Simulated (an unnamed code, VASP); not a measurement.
## Ag: VASP beside the unnamed code

File INCAR:

```
PREC     = Accurate       # precision mode
ENCUT    = 520            # plane-wave cutoff, eV
EDIFF    = 1E-7           # SCF threshold, eV
ISMEAR   = 1              # smearing method
SIGMA    = 0.1            # smearing width, eV
LREAL    = F              # projectors in reciprocal space
LASPH    = T              # aspherical terms in the spheres
NELM     = 60             # most SCF steps
ALGO     = Normal         # electronic algorithm
ISIF     = 2              # what is computed and relaxed
LWAVE    = F              # write WAVECAR
LCHARG   = F              # write CHGCAR
NBANDS   = 12             # bands
```

Contents of KPOINTS:

```
Automatic mesh
0
Gamma
  13 13 13
```

The input POSCAR:

```
Ag
1.0
    0.0000000000      1.9996579419      1.9996579419
    1.9996579419      0.0000000000      1.9996579419
    1.9996579419      1.9996579419      0.0000000000
Ag
1
Direct
    0.0000000000      0.0000000000      0.0000000000
```

Input for the unnamed code:

```yaml
crystal:
  lattice:
    - [0.0, 1.9996579419, 1.9996579419]
    - [1.9996579419, 0.0, 1.9996579419]
    - [1.9996579419, 1.9996579419, 0.0]
  atoms:
    - { symbol: Ag, position: [0.0, 0.0, 0.0] }
hamiltonian:
  xc: lda
  pseudopotentials:
    kind: paw
    paw:
      Ag: "pseudopotentials/Ag.paw"
basis:
  ecutwfc: 420
  fft_grid_basis: typed
kpoints:
  mp_grid: { grid: [13, 13, 13], shift: [0, 0, 0] }
magnetization:
  spin_polarized: false
scf:
  occupations: { method: methfessel_paxton, width: 0.1 }
  lower_state_search: "off"
output:
  stress: true
```

Alike in both runs: task single point; functional LDA; k mesh 13 × 13 × 13; occupations methfessel-paxton of order 1, width 0.1 eV; no spin polarisation.

|  | VASP | unnamed code |
| --- | --- | --- |
| version | VASP 6.6.1 | unnamed code |
| potentials or method | VASP PAW LDA potentials, release 64 (Ag), cutoff 520 eV | plane waves (420 eV) with PAW, scalar-relativistic |
| valence electrons in the cell | 11 | 19 |

```tsv
	VASP	unnamed code	unnamed code less VASP
pressure (GPa)	0.1	-0.1	-0.14
```

LDA's correlation is that of Perdew and Zunger in VASP and of Perdew and Wang (1992) in the unnamed code. VASP's potentials hold 11 valence electrons a cell and the unnamed code's 19, so a difference there can come from the potentials and not from the codes.

Cost of the runs:

- unnamed code: 0.64 s of wall time on 2 threads of an Intel Xeon 6975P-C (Granite Rapids), started by `dft run input.yaml --threads 2 --pin off --max-ram 5120MiB --backend cpu --events-out ev --progress --plain --runs-dir out`.

Each run was timed once on a host shared with other jobs, which can slow it. A time includes anything else that the run computed. The unnamed code was a development build.
